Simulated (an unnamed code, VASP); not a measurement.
**Two plane-wave programs on In3Se**

```
In Se
1.0
     4.69814    0.00000    0.00000
     0.00000    4.69814    0.00000
     0.00000    0.00000    4.42377
In Se
3 1
Direct
  0.00000 0.50000 0.50000
  0.50000 0.00000 0.50000
  0.50000 0.50000 0.00000
  0.00000 0.00000 0.00000
```

Alike in both runs: task single point; functional PBE; dispersion D3(BJ); k mesh 10 × 10 × 10; occupations gaussian, width 0.15 eV; no spin polarisation.

|  | VASP | unnamed code |
| --- | --- | --- |
| version | VASP 6.6.1 | unnamed code |
| potentials or method | VASP PAW PBE potentials, release 64 (In_d, Se) | scalar-relativistic, plane waves, PAW |
| plane-wave cutoff (eV) | 520 | 420 |
| valence electrons in the cell | 45 | 55 |

```tsv
	VASP	unnamed code	unnamed code less VASP
gap on the k mesh at the Fermi level (eV)	none	none	-
pressure (GPa)	2.9	2.9	0.00
traceless stress, the component that is largest in VASP (GPa)	0.13	0.12	-0.001
```

A gap of «none» marks a metal or a gap that the smearing closes. VASP's potentials hold 45 valence electrons a cell and the unnamed code's 55, so a difference there can come from the potentials and not from the codes.

Cost of the runs:

|  | VASP | unnamed code |
| --- | --- | --- |
| wall time | not given | 5.5 s |
| run on | 1 core | 2 threads |
| processor | Intel Xeon Platinum 8375C (Ice Lake) | Intel Xeon 6975P-C (Granite Rapids) |
| launch command | `mpirun -np 1 vasp_std > vasp.out` | `dft run input.yaml --threads 2 --pin off --max-ram 4096MiB --backend cpu --events-out ev --progress --plain --runs-dir out` |

Each time is that of a single run on a shared host, so it is rough. A time includes anything else that the run computed. The unnamed code was a development build. These times show the scale of the cost.
